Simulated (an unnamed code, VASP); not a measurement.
# Two plane-wave programs on Ta2GeO

```
Ta Ge O
1.0
     3.68764    0.00000    0.00000
     0.00000    3.68764    0.00000
     0.00000    0.00000    5.24283
Ta Ge O
2 1 1
Cartesian
  1.8438 0.0000 3.9714
  0.0000 1.8438 1.2714
  0.0000 0.0000 2.6214
  1.8438 1.8438 0.0000
```

Change from the starting cell: species swapped into the ZnGeAs2 type (P-4m2, No. 115).

Alike in both runs: task single point; functional PBE; k mesh 6 × 6 × 4; occupations gaussian, width 0.1 eV; no spin polarisation.

|  | VASP | unnamed code |
| --- | --- | --- |
| version | VASP 6.6.1 | unnamed code |
| potentials or method | VASP PAW PBE potentials, release 64 (Ta_pv, Ge_d, O) | scalar-relativistic, plane waves, PAW |
| plane-wave cutoff (eV) | 520 | 420 |
| valence electrons in the cell | 42 | 46 |

VASP gave:

```
gap on the k mesh at the Fermi level (eV)                     : none
pressure (GPa)                                                : 10.9
traceless stress, the component that is largest in VASP (GPa) : -0.59
rms of the force components (eV/Å)                            : 2.505
```

Problem. Estimate the unnamed code's values.

Solution. gap on the k mesh at the Fermi level (eV): none; pressure (GPa): 10.7; traceless stress, the component that is largest in VASP (GPa): -0.61; rms of the force components (eV/Å): 2.504.

Atom by atom the forces differ by 0.001 eV/Å (rms over components). A gap of «none» marks a metal or a gap that the smearing closes. VASP's potentials hold 42 valence electrons a cell and the unnamed code's 46, so a difference there can come from the potentials and not from the codes.

Spin-orbit coupling is off throughout.

Run times:

- unnamed code: 4.4 s of wall time on 1 thread of an Intel Xeon Platinum 8488C (Sapphire Rapids), started by `dft run input.yaml --threads 1 --pin off --max-ram 2560MiB --backend cpu --events-out ev --progress --plain --runs-dir out`.

Each time is that of a single run on a host shared with other jobs, which can slow it. A time includes anything else that the run computed. The unnamed code was a development build. These times show the scale of the cost.
